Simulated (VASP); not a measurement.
Here is a VASP 6.6.1 calculation.

File INCAR:

```
SYSTEM = B
  ALGO = Normal
  EDIFF = 1E-7
  ENCUT = 520
  GGA = PE
  ISIF = 2
  ISMEAR = 0
  LASPH = .True.
  LCHARG = .False.
  LREAL = .False.
  LWAVE = .False.
  NBANDS = 18
  NELM = 80
  PREC = Accurate
  SIGMA = 0.1
```

KPOINTS

```
k-points
0
Gamma
  12 12 2
  0 0 0
```

File POSCAR:

```
B
1.0
    2.2235107900      0.0000000000      0.0000000000
   -1.1117554000      1.9256168300      0.0000000000
    0.0000000000      0.0000000000     10.7908627000
B
6
Direct
    0.6666666700      0.3333333300      0.9172385900
    0.0000000000      0.0000000000      0.2500000000
    0.6666666700      0.3333333300      0.5827614100
    0.3333333300      0.6666666700      0.4172385900
    0.0000000000      0.0000000000      0.7500000000
    0.3333333300      0.6666666700      0.0827614100
```

Potentials or basis: VASP PAW PBE potentials, release 64 (B).

Launch:

```sh
$ cat potpaw_PBE.64/B/POTCAR > POTCAR
$ mpirun -np 1 vasp_std > vasp.out
```

Question: What does it give for the largest force?

Answer: 0.619 eV/Å.

Question: Predict the pressure.

Answer: -41.4 GPa.

Question: What does it give for the band gap on the k mesh?

Answer: Zero (bands 9 and 10 overlap by 8.21 eV).

Stress tensor (GPa, compression positive):
```
-42.89   0.00   0.00
  0.00 -42.89   0.00
  0.00   0.00 -38.44
```

Caveat: the cell stands under tension.

Time and hardware: the PBE single point behind this (6 atoms in its input) took 60 s (wall time) on one MPI rank of Intel Xeon 8259CL. The host was shared, so the time is rough.
